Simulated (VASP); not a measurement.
# BAs in VASP: notebook

Runs on BAs. Level: PBE. Tasks: single point.

All numbers are computed with VASP 6.6.1; they aren't measurements. Logs are shortened: lines on timing, memory, paths and dates and some standing lists are left out, and cuts for length are marked.

## (1) The cell of the first run

Symmetry: F-43m, No. 216, cubic system. The conventional cell has a = 4.679 Å, b = 4.679 Å, c = 4.679 Å, α = 90.00°, β = 90.00°, γ = 90.00°. B (site symmetry -43m) has 4 As at 2.03 Å within 2.7 Å. Within 2.7 Å of As (site symmetry -43m) lie 4 B at 2.03 Å.

## (2) Single point, PBE

Input file INCAR:

```
SYSTEM = BAs
ALGO = Normal ; EDIFF = 1E-6
ENCUT = 520 ; GGA = PE
ISIF = 2 ; ISMEAR = 0
LASPH = .True. ; LCHARG = .False.
LREAL = .False. ; LWAVE = .False.
NBANDS = 11 ; NELM = 100
PREC = Accurate ; SIGMA = 0.05
```

Input file KPOINTS:

```
k-points
0
Gamma
  12 12 12
  0 0 0
```

Input file POSCAR:

```
BAs
1.0
    0.0000000000      2.3397414207      2.3397414207
    2.3397414207      0.0000000000      2.3397414207
    2.3397414207      2.3397414207      0.0000000000
B As
1 1
Direct
    0.0000000000      0.0000000000      0.0000000000
    0.2500000000      0.2500000000      0.2500000000
```

Potentials or basis: VASP PAW PBE potentials, release 64 (B, As).

On the command line:

```
$ cat potpaw_PBE.64/B/POTCAR potpaw_PBE.64/As/POTCAR > POTCAR
$ mpirun -np 1 vasp_std > vasp.out
```

OUTCAR:

```text
SYSTEM = BAs
   EDIFF = 1E-6
   ENCUT = 520
   GGA = PE
   ISIF = 2
   ISMEAR = 0
   LASPH = .True.
   LREAL = .False.
   NELM = 100
   PREC = Accurate

 ion  position               nearest neighbor table
   1  0.000  0.000  0.000-   2 2.03   2 2.03   2 2.03   2 2.03
   2  0.250  0.250  0.250-   1 2.03   1 2.03   1 2.03   1 2.03

  LATTYP: Found a face centered cubic cell.
 ALAT       =     4.6794828414

  Lattice vectors:

 A1 = (   0.0000000000,   2.3397414207,   2.3397414207)
 A2 = (   2.3397414207,   0.0000000000,   2.3397414207)
 A3 = (   2.3397414207,   2.3397414207,   0.0000000000)

Analysis of symmetry for initial positions (statically):
=====================================================================
 Subroutine PRICEL returns:
 Original cell was already a primitive cell.

 Routine SETGRP: Setting up the symmetry group for a
 face centered cubic supercell.

 Subroutine GETGRP returns: Found 24 space group operations
 (whereof 24 operations were pure point group operations)
 out of a pool of 48 trial point group operations.

The static configuration has the point symmetry T_d .

Analysis of symmetry for dynamics (positions and initial velocities):
=====================================================================
 Subroutine PRICEL returns:
 Original cell was already a primitive cell.

 Routine SETGRP: Setting up the symmetry group for a
 face centered cubic supercell.

 Subroutine GETGRP returns: Found 24 space group operations
 (whereof 24 operations were pure point group operations)
 out of a pool of 48 trial point group operations.

The dynamic configuration has the point symmetry T_d .

 Subroutine INISYM returns: Found 24 space group operations
 (whereof 24 operations are pure point group operations),
 and found     1 'primitive' translations

----------------------------------------------------------------------------------------

                                     Primitive cell

  volume of cell :      25.6173

  direct lattice vectors                    reciprocal lattice vectors
     0.000000000  2.339741421  2.339741421    -0.213698828  0.213698828  0.213698828
     2.339741421  0.000000000  2.339741421     0.213698828 -0.213698828  0.213698828
     2.339741421  2.339741421  0.000000000     0.213698828  0.213698828 -0.213698828

  length of vectors
     3.308894050  3.308894050  3.308894050     0.370137228  0.370137228  0.370137228

  position of ions in fractional coordinates (direct lattice)
     0.000000000  0.000000000  0.000000000
     0.250000000  0.250000000  0.250000000

  ion indices of the primitive-cell ions
[... 85 lines left out ...]
   PSTRESS=    0.0 pullay stress
   NELECT =       8.0000    total number of electrons
   NUPDOWN=      -1.0000    fix difference up-down
   EMIN   =  10.00;   EMAX   =-10.00  energy-range for DOS
   EFERMI =   0.00;   METHOD = LEGACY
   ISMEAR =     0;   SIGMA  =   0.05  broadening in eV -4-tet -1-fermi 0-gaus
   EFERMI_NEDOS =   21; number of points for ismear=-14 and -15
   IALGO  =     38    algorithm
   IMIX   =      4    mixing-type and parameters
     AMIX     =   0.40;   BMIX     =  1.00
     AMIX_MAG =   1.60;   BMIX_MAG =  1.00
  volume/ion in A,a.u.               =      12.81        86.44
  Fermi-wavevector in a.u.,A,eV,Ry     =   1.110692  2.098903 16.784646  1.233637
  Thomas-Fermi vector in A             =   2.247246
   LORBIT       =      0    0 simple, 1 ext, 2 COOP (PROOUT), +10 PAW based schemes
   GGA     = PE    functional components
   LHFCALC =     F    Hartree Fock is set to
   AEXX    =    0.0000 exact exchange contribution
   IVDW    =     0    specifies the selected vdW correction
   LEPSILON=     F    determine dielectric tensor
   LRPA    =     F    only Hartree local field effects (RPA)
 non-spin polarized calculation
 Gauss-broadening in eV      SIGMA  =   0.05
  energy-cutoff  :      520.00
  volume of cell :       25.62
 maximum number of plane-waves:       702
 NGX is ok and might be reduce to    28
   NGX = 13   NGY = 13   NGZ = 13

 number of electron       8.0000000 magnetization

 Free energy of the ion-electron system (eV)
  ---------------------------------------------------
  ext. energy  EPLUGINS =         0.00000000
  ---------------------------------------------------
  free energy    TOTEN  =       -11.32179033 eV

  energy without entropy =      -11.32179033  energy(sigma->0) =      -11.32179033

 E-fermi :   7.1387     XC(G=0): -10.8545

 val. band max:        6.8272179230   @ k =   0.0000   0.0000   0.0000
 cond. band min:       7.9419820548   @ k =   0.4167   0.4167   0.0000
 fundamental gap:      1.1147641319
 Fermi energy:         7.1387175162

 k-point     1 :       0.0000    0.0000    0.0000
  band No.  band energies     occupation
      1      -9.1547      2.00000
      2       6.8272      2.00000
      3       6.8272      2.00000
      4       6.8272      2.00000
      5      10.1847      0.00000
      6      10.1847      0.00000
      7      10.1847      0.00000
      8      12.3145      0.00000
      9      16.7238      0.00000
     10      20.0332      0.00000
     11      20.0332      0.00000
[... 309 lines left out ...]
 k-point    24 :      -0.4167    0.1667    0.0000
  band No.  band energies     occupation
      1      -5.7368      2.00000
      2      -1.9957      2.00000
      3       2.6700      2.00000
      4       4.3357      2.00000
      5      10.1736      0.00000
      6      12.6501      0.00000
      7      13.0299      0.00000
      8      16.3926      0.00000
      9      18.7642      0.00000
     10      20.0502      0.00000
     11      21.7565      0.00000

 [... further k-points ...]

------------------------ aborting loop because EDIFF is reached ----------------------------------------

  FORCE on cell =-STRESS in cart. coord.  units (eV):
  Direction    XX          YY          ZZ          XY          YZ          ZX
  --------------------------------------------------------------------------------------
  -------------------------------------------------------------------------------------
  Total        2.1824979      2.1824979      2.1824979     -0.0000000     -0.0000000      0.0000000
  in kB      136.4994288    136.4994288    136.4994288     -0.0000000     -0.0000000      0.0000000
  external PRESSURE =     136.4994288 kB  Pullay stress =       0.0000000 kB

 VOLUME and BASIS-vectors are now :
 -----------------------------------------------------------------------------
  energy-cutoff  :      520.00
  volume of cell :       25.62
      direct lattice vectors                 reciprocal lattice vectors
     0.000000000  2.339741421  2.339741421    -0.213698828  0.213698828  0.213698828
     2.339741421  0.000000000  2.339741421     0.213698828 -0.213698828  0.213698828
     2.339741421  2.339741421  0.000000000     0.213698828  0.213698828 -0.213698828

 POSITION                                       TOTAL-FORCE (eV/Angst)
 -----------------------------------------------------------------------------------
      0.00000      0.00000      0.00000        -0.000000     -0.000000      0.000000
      1.16987      1.16987      1.16987         0.000000      0.000000     -0.000000
 -----------------------------------------------------------------------------------
    total drift:                               -0.000000     -0.000000     -0.000000

  FREE ENERGIE OF THE ION-ELECTRON SYSTEM (eV)
  ---------------------------------------------------
  free  energy   TOTEN  =       -11.3217903330 eV

  energy  without entropy=      -11.3217903330  energy(sigma->0) =      -11.32179033
```

OSZICAR:

```text
N       E                     dE             d eps       ncg     rms          rms(c)
DAV:   1     0.122720542078E+02    0.12272E+02   -0.38185E+03  1584   0.644E+02
DAV:   2    -0.114359071837E+02   -0.23708E+02   -0.22640E+02  2076   0.106E+02
DAV:   3    -0.120873419312E+02   -0.65143E+00   -0.65002E+00  1980   0.162E+01
DAV:   4    -0.120888467873E+02   -0.15049E-02   -0.15048E-02  1758   0.891E-01
DAV:   5    -0.120888488469E+02   -0.20596E-05   -0.20596E-05  1906   0.348E-02    0.539E+00
DAV:   6    -0.114050037015E+02    0.68385E+00   -0.17690E+00  1695   0.561E+00    0.262E+00
DAV:   7    -0.113289891285E+02    0.76015E-01   -0.24644E-01  1848   0.242E+00    0.104E+00
DAV:   8    -0.113213326947E+02    0.76564E-02   -0.21567E-02  1785   0.852E-01    0.104E-01
DAV:   9    -0.113216358231E+02   -0.30313E-03   -0.72910E-04  1848   0.163E-01    0.655E-02
DAV:  10    -0.113217851020E+02   -0.14928E-03   -0.18444E-04  1692   0.836E-02    0.129E-02
DAV:  11    -0.113217905053E+02   -0.54033E-05   -0.49581E-06  1925   0.151E-02    0.119E-02
DAV:  12    -0.113217903330E+02    0.17227E-06   -0.24199E-06  1692   0.849E-03
   1 F= -.11321790E+02 E0= -.11321790E+02  d E =-.682002E-21
```

stdout:

```text
POSCAR found type information on POSCAR B As
 POSCAR found :  2 types and       2 ions
 scaLAPACK will be used
 LDA part: xc-table for (Slater+PW92), standard interpolation
 POSCAR, INCAR and KPOINTS ok, starting setup
 FFT: planning ... GRIDC
 FFT: planning ... GRID_SOFT
 FFT: planning ... GRID
 WAVECAR not read
 entering main loop
```

Run time: 29 s. Hardware: 1 thread of Intel Xeon 8259CL, shared host; peak memory 0.17 GiB.

What came out:

```
Free energy            : -11.3218 eV
Pressure               : 13.6 GPa
Band gap on the k mesh : 1.11 eV (least direct gap 3.36 eV)
```

Caveat: the cell stands under pressure. A hybrid or GW would open this gap; PBE tends to underestimate it.

## (3) Single point, PBE

This run uses another cell than the first one, of 13.63 Å³/atom.

Input file INCAR:

```
ALGO     = Normal         # electronic algorithm
EDIFF    = 1E-6           # SCF threshold, eV
ENCUT    = 520            # plane-wave cutoff, eV
GGA      = PE             # functional
ISIF     = 2              # what is computed and relaxed
ISMEAR   = 0              # smearing method
LASPH    = T              # aspherical terms in the spheres
LCHARG   = F              # write CHGCAR
LREAL    = F              # projectors in reciprocal space
LWAVE    = F              # write WAVECAR
NBANDS   = 11             # bands
NELM     = 100            # most SCF steps
PREC     = Accurate       # precision mode
SIGMA    = 0.05           # smearing width, eV
```

Input file KPOINTS:

```
k-points
0
Gamma
  12 12 12
```

Input file POSCAR:

```
BAs
1.0
    0.0000000000      2.3885000000      2.3885000000
    2.3885000000      0.0000000000      2.3885000000
    2.3885000000      2.3885000000      0.0000000000
B As
1 1
Direct
    0.0000000000      0.0000000000      0.0000000000
    0.2500000000      0.2500000000      0.2500000000
```

Potentials or basis: VASP PAW PBE potentials, release 64 (B, As).

On the command line:

```
$ cat potpaw_PBE.64/B/POTCAR potpaw_PBE.64/As/POTCAR > POTCAR
$ mpirun -np 1 vasp_std > vasp.out
```

OUTCAR:

```text
EDIFF = 1E-6
   ENCUT = 520
   GGA = PE
   ISIF = 2
   ISMEAR = 0
   LASPH = T
   LREAL = F
   NELM = 100
   PREC = Accurate

 ion  position               nearest neighbor table
   1  0.000  0.000  0.000-   2 2.07   2 2.07   2 2.07   2 2.07
   2  0.250  0.250  0.250-   1 2.07   1 2.07   1 2.07   1 2.07

  LATTYP: Found a face centered cubic cell.
 ALAT       =     4.7770000000

  Lattice vectors:

 A1 = (   0.0000000000,   2.3885000000,   2.3885000000)
 A2 = (   2.3885000000,   0.0000000000,   2.3885000000)
 A3 = (   2.3885000000,   2.3885000000,   0.0000000000)

Analysis of symmetry for initial positions (statically):
=====================================================================
 Subroutine PRICEL returns:
 Original cell was already a primitive cell.

 Routine SETGRP: Setting up the symmetry group for a
 face centered cubic supercell.

 Subroutine GETGRP returns: Found 24 space group operations
 (whereof 24 operations were pure point group operations)
 out of a pool of 48 trial point group operations.

The static configuration has the point symmetry T_d .

Analysis of symmetry for dynamics (positions and initial velocities):
[... 173 lines left out ...]
      5       9.4027      0.00000
      6       9.4027      0.00000
      7       9.4027      0.00000
      8      10.8129      0.00000
      9      15.7089      0.00000
     10      19.0767      0.00000
     11      19.0767      0.00000
[... 309 lines left out ...]
 k-point    24 :      -0.4167    0.1667    0.0000
  band No.  band energies     occupation
      1      -6.1060      2.00000
      2      -2.2718      2.00000
      3       2.1713      2.00000
      4       3.7835      2.00000
      5       9.3619      0.00000
      6      11.6669      0.00000
      7      12.1675      0.00000
      8      15.3449      0.00000
      9      17.6903      0.00000
     10      19.0241      0.00000
     11      20.6117      0.00000

 [... further k-points ...]

------------------------ aborting loop because EDIFF is reached ----------------------------------------

  FORCE on cell =-STRESS in cart. coord.  units (eV):
  Direction    XX          YY          ZZ          XY          YZ          ZX
  --------------------------------------------------------------------------------------
  -------------------------------------------------------------------------------------
  Total        0.5826276      0.5826276      0.5826276      0.0000000     -0.0000000      0.0000000
  in kB       34.2527835     34.2527835     34.2527835      0.0000000     -0.0000000      0.0000000
  external PRESSURE =      34.2527835 kB  Pullay stress =       0.0000000 kB

 VOLUME and BASIS-vectors are now :
 -----------------------------------------------------------------------------
  energy-cutoff  :      520.00
  volume of cell :       27.25
      direct lattice vectors                 reciprocal lattice vectors
     0.000000000  2.388500000  2.388500000    -0.209336404  0.209336404  0.209336404
     2.388500000  0.000000000  2.388500000     0.209336404 -0.209336404  0.209336404
     2.388500000  2.388500000  0.000000000     0.209336404  0.209336404 -0.209336404

 POSITION                                       TOTAL-FORCE (eV/Angst)
 -----------------------------------------------------------------------------------
      0.00000      0.00000      0.00000        -0.000000     -0.000000     -0.000000
      1.19425      1.19425      1.19425         0.000000      0.000000      0.000000
 -----------------------------------------------------------------------------------
    total drift:                               -0.000000     -0.000000     -0.000000

  FREE ENERGIE OF THE ION-ELECTRON SYSTEM (eV)
  ---------------------------------------------------
  free  energy   TOTEN  =       -11.4067299133 eV

  energy  without entropy=      -11.4067299133  energy(sigma->0) =      -11.40672991
```

OSZICAR:

```text
N       E                     dE             d eps       ncg     rms          rms(c)
DAV:   1     0.122502689352E+02    0.12250E+02   -0.38452E+03  1584   0.647E+02
DAV:   2    -0.113503546794E+02   -0.23601E+02   -0.22337E+02  2118   0.106E+02
DAV:   3    -0.120440595699E+02   -0.69370E+00   -0.69148E+00  1948   0.165E+01
DAV:   4    -0.120458925876E+02   -0.18330E-02   -0.18329E-02  1759   0.976E-01
DAV:   5    -0.120458952706E+02   -0.26830E-05   -0.26833E-05  1904   0.402E-02    0.493E+00
DAV:   6    -0.114725654462E+02    0.57333E+00   -0.15820E+00  1689   0.511E+00    0.240E+00
DAV:   7    -0.114130543734E+02    0.59511E-01   -0.19353E-01  1836   0.216E+00    0.984E-01
DAV:   8    -0.114062664255E+02    0.67879E-02   -0.20228E-02  1791   0.809E-01    0.982E-02
DAV:   9    -0.114065687720E+02   -0.30235E-03   -0.76182E-04  1827   0.160E-01    0.586E-02
DAV:  10    -0.114067239170E+02   -0.15514E-03   -0.19142E-04  1677   0.844E-02    0.122E-02
DAV:  11    -0.114067297785E+02   -0.58615E-05   -0.53304E-06  1939   0.155E-02    0.105E-02
DAV:  12    -0.114067299133E+02   -0.13474E-06   -0.27035E-06  1659   0.897E-03
   1 F= -.11406730E+02 E0= -.11406730E+02  d E =-.150023E-13
```

Run time: 29 s. Hardware: 1 thread of Intel Xeon 8259CL, shared host; peak memory 0.17 GiB.

What came out:

```
Free energy            : -11.4067 eV
Pressure               : 3.4 GPa
Band gap on the k mesh : 1.18 eV (least direct gap 3.28 eV)
```

Levels at points of the mesh, in eV from the valence-band top:
```
           k point  band 2  band 3  band 4  band 5  band 6  band 7
(0.00, 0.00, 0.00)    0.00    0.00    0.00    3.28    3.28    3.28
(0.50, 0.00, 0.00)   -8.79   -1.82   -1.82    2.69    4.78    4.78
(0.50, 0.50, 0.00)   -8.53   -4.08   -4.08    1.43    1.44   11.37
```

Caveat: the cell stands under pressure. Expect the measured gap to be larger: semilocal functionals such as PBE lack the derivative discontinuity.

## (4) Single point, PBE

This run uses another cell than the first one, of 13.63 Å³/atom.

Input file INCAR:

```
SYSTEM = BAs
ALGO = Normal
EDIFF = 1E-6
ENCUT = 520
GGA = PE
ISIF = 2
ISMEAR = 0
LASPH = .True.
LCHARG = .False.
LREAL = .False.
LWAVE = .False.
NBANDS = 11
NELM = 100
PREC = Accurate
SIGMA = 0.05
```

Input file KPOINTS:

```
k-points
0
Gamma
  12 12 12
  0 0 0
```

POSCAR is that of step 3.

On the command line:

```
$ cat potpaw_PBE.64/B/POTCAR potpaw_PBE.64/As/POTCAR > POTCAR
$ mpirun -np 1 vasp_std > vasp.out
```

Wall time 41 s (1 thread of Intel Xeon 8259CL, shared host); peak memory 0.17 GiB.

It converged, with:

| Quantity | Value |
| --- | --- |
| Free energy | -11.4067 eV |
| Pressure | 3.4 GPa |
| Band gap on the k mesh | 1.18 eV (least direct gap 3.28 eV) |

Levels at points of the mesh, in eV from the valence-band top:
```tsv
k point	band 2	band 3	band 4	band 5	band 6	band 7
(0.00, 0.00, 0.00)	0.00	0.00	0.00	3.28	3.28	3.28
(0.50, 0.00, 0.00)	-8.79	-1.82	-1.82	2.69	4.78	4.78
(0.50, 0.50, 0.00)	-8.53	-4.08	-4.08	1.43	1.44	11.37
```

Caveat: the cell stands under pressure.

## (5) Single point, PBE

This run uses another cell than the first one, of 13.63 Å³/atom.

Input file INCAR:

```
SYSTEM = BAs
PREC = Accurate
ENCUT = 520
EDIFF = 1E-7
ISMEAR = 0
SIGMA = 0.05
LREAL = .False.
LASPH = .True.
NELM = 100
ALGO = Normal
ISIF = 2
LWAVE = .False.
LCHARG = .False.
GGA = PE
NBANDS = 11
NELECT = 8.25
```

Input file KPOINTS:

```
Automatic mesh
0
Gamma
  12 12 12
  0 0 0
```

POSCAR is that of step 4.

On the command line:

```
$ cat potpaw_PBE.64/B/POTCAR potpaw_PBE.64/As/POTCAR > POTCAR
$ mpirun -np 1 vasp_std > vasp.out
```

Wall time 31 s (1 thread of Intel Xeon 8259CL, shared host); peak memory 0.17 GiB.

Results (log left out):

- Free energy: -9.4508 eV

Levels at points of the mesh, in eV from the Fermi level:
```tsv
k point	band 2	band 3	band 4	band 5	band 6	band 7
(0.00, 0.00, 0.00)	-2.04	-2.04	-2.04	1.20	1.20	1.20
(0.50, 0.00, 0.00)	-10.88	-3.87	-3.87	0.61	2.69	2.69
(0.50, 0.50, 0.00)	-10.60	-6.15	-6.15	-0.71	-0.71	9.32
```

Caveat: the cell carries a net charge on a neutralising background, which shifts energy and pressure; the cell is charged against a uniform background, so pressure and absolute levels hang on convention.

(Part 1 of 2 ends here.)
